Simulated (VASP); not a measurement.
A run of VASP 6.6.1 is set up as follows.

The input INCAR:

```
SYSTEM = CdH2O2
ALGO = Normal ; EDIFF = 1E-6
ENCUT = 520 ; GGA = PE
ISIF = 2 ; ISMEAR = 0
LASPH = .TRUE. ; LCHARG = .FALSE.
LREAL = .FALSE. ; LWAVE = .FALSE.
NBANDS = 21 ; NELM = 60
PREC = Accurate ; SIGMA = 0.1
```

Contents of KPOINTS:

```
k-points
0
G
  8 8 8
  0 0 0
```

File POSCAR:

```
CdH2O2
1.0
   -1.4061647890      1.4061647890      4.6740812833
    1.4061647890     -1.4061647890      4.6740812833
    1.4061647890      1.4061647890     -4.6740812833
Cd H O
1 2 2
Direct
    0.0000000000      0.0000000000      0.0000000000
    0.2500000000      0.7500000000      0.5000000000
    0.7500000000      0.2500000000      0.5000000000
    0.6574453598      0.6574453598      0.0000000000
    0.3425546402      0.3425546402      0.0000000000
```

Potentials or basis: VASP PAW PBE potentials, release 64 (Cd, H, O).

Run with:

```sh
$ cat potpaw_PBE.64/Cd/POTCAR potpaw_PBE.64/H/POTCAR potpaw_PBE.64/O/POTCAR > POTCAR
$ mpirun -np 1 vasp_std > vasp.out
```

Question: What does it give for the pressure?

Answer: 1.1 GPa.

Question: Predict the band gap on the k mesh.

Answer: Zero (band 13 reaches 2.79 eV, above the bottom of band 14 at 2.63 eV).

Forces on the atoms (eV/Å):
```
Cd   0.000  0.000  0.000
H    0.000  0.000  0.000
H    0.000  0.000  0.000
O    0.000  0.000  0.093
O    0.000  0.000 -0.093
```

Caveat: the k points lie up to 0.39 Å⁻¹ apart.

Timing: the PBE single point behind this (5 atoms in its input) took 12 min on one MPI rank of AMD EPYC 7R13 (Zen 3). The host was shared with other jobs, which can slow a run.
